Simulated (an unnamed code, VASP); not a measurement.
Ir in VASP and in the unnamed code

INCAR

```
SYSTEM = Ir
  PREC = Accurate
  ENCUT = 520
  EDIFF = 1E-6
  ISMEAR = 1
  SIGMA = 0.1
  LREAL = .False.
  LASPH = .True.
  NELM = 60
  ALGO = Normal
  ISIF = 2
  LWAVE = .False.
  LCHARG = .False.
  NBANDS = 16
```

File KPOINTS:

```
regular mesh
0
Gamma
  3 14 4
  0 0 0
```

File POSCAR:

```
Ir
1.0
   12.2384552500      0.0000000000      0.0000000000
    0.0000000000      2.2334312600      0.0000000000
    0.0000000000      0.0000000000      7.1930008000
Ir
2
Direct
    0.2499999998      0.0000000000      0.1639883997
    0.7500000002      0.0000000000      0.8360116003
```

Input for the unnamed code:

```yaml
crystal:
  lattice:
    - [12.23845525, 0.0, 0.0]
    - [0.0, 2.23343126, 0.0]
    - [0.0, 0.0, 7.1930008]
  atoms:
    - { symbol: Ir, position: [0.24999999979572587, 0.0, 0.16398839966763246] }
    - { symbol: Ir, position: [0.7500000002042742, 0.0, 0.8360116003323675] }
basis:
  ecutwfc: 450.0
kpoints:
  mp_grid:
    grid: [3, 14, 4]
hamiltonian:
  xc: lda
scf:
  occupations:
    method: methfessel_paxton
output:
  stress: true
```

Alike in both runs: task single point; functional LDA; k mesh 3 × 14 × 4; no spin polarisation.

|  | VASP | unnamed code |
| --- | --- | --- |
| version | VASP 6.6.1 | unnamed code |
| potentials or method | VASP PAW LDA potentials, release 64 (Ir), cutoff 520 eV | plane waves, PAW |
| occupations | methfessel-paxton of order 1, width 0.1 eV | methfessel-paxton of order 1 |
| valence electrons in the cell | 18 | 34 |

VASP gave:

| Property | Result |
| --- | --- |
| pressure (GPa) | 0.5 |
| traceless stress, the component that is largest in VASP (GPa) | 1.08 |

Which values does the unnamed code return?

Pressure (GPa): 0.6; traceless stress, the component that is largest in VASP (GPa): 1.23.

LDA's correlation is that of Perdew and Zunger in VASP and of Perdew and Wang (1992) in the unnamed code. VASP's potentials hold 18 valence electrons a cell and the unnamed code's 34, so a difference there can come from the potentials and not from the codes.

Spin-orbit coupling is off throughout.
